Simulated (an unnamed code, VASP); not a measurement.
**SiTe2: VASP beside the unnamed code**

```
Si Te
1.0
     3.79728    0.00000    0.00000
    -1.89864    3.28854    0.00000
     0.00000    0.00000   30.29897
Si Te
1 2
Direct
  0.33333 0.66667 0.29704
  0.66667 0.33333 0.35064
  0.00000 0.00000 0.24344
```

Alike in both runs: functional PBE; k mesh 12 × 12 × 1; occupations gaussian, width 0.1 eV; no spin polarisation.

The unnamed code relaxed the structure, and its values are those at the end. VASP's run is a single point on that final structure, the one shown.

|  | VASP | unnamed code |
| --- | --- | --- |
| version | VASP 6.6.1 | unnamed code |
| potentials or method | VASP PAW PBE potentials, release 64 (Si, Te), cutoff 520 eV | scalar-relativistic, plane waves, PAW |
| valence electrons in the cell | 16 | 36 |

```tsv
	VASP	unnamed code	unnamed code less VASP
gap on the k mesh at the Fermi level (eV)	none	none	-
rms of the force components (eV/Å)	0.009	0.000	-0.0087
```

A gap of «none» marks a metal or a gap that the smearing closes. VASP's potentials hold 16 valence electrons a cell and the unnamed code's 36, so a difference there can come from the potentials and not from the codes. The unnamed code's warnings: slab cell height set, xc potential rough in thin density.

Neither program's run includes spin-orbit coupling.

Run times:

- unnamed code: 14 s of wall time on 4 threads of an Arm Neoverse V2, started by `dft run input.yaml --threads 4 --pin off --max-ram 11264MiB --backend cpu --events-out ev --progress --plain --runs-dir out`.

Each time is that of a single run on a host shared with other jobs, which can slow it. The unnamed code's time covers its whole relaxation, of 5 steps. The unnamed code was a development build.
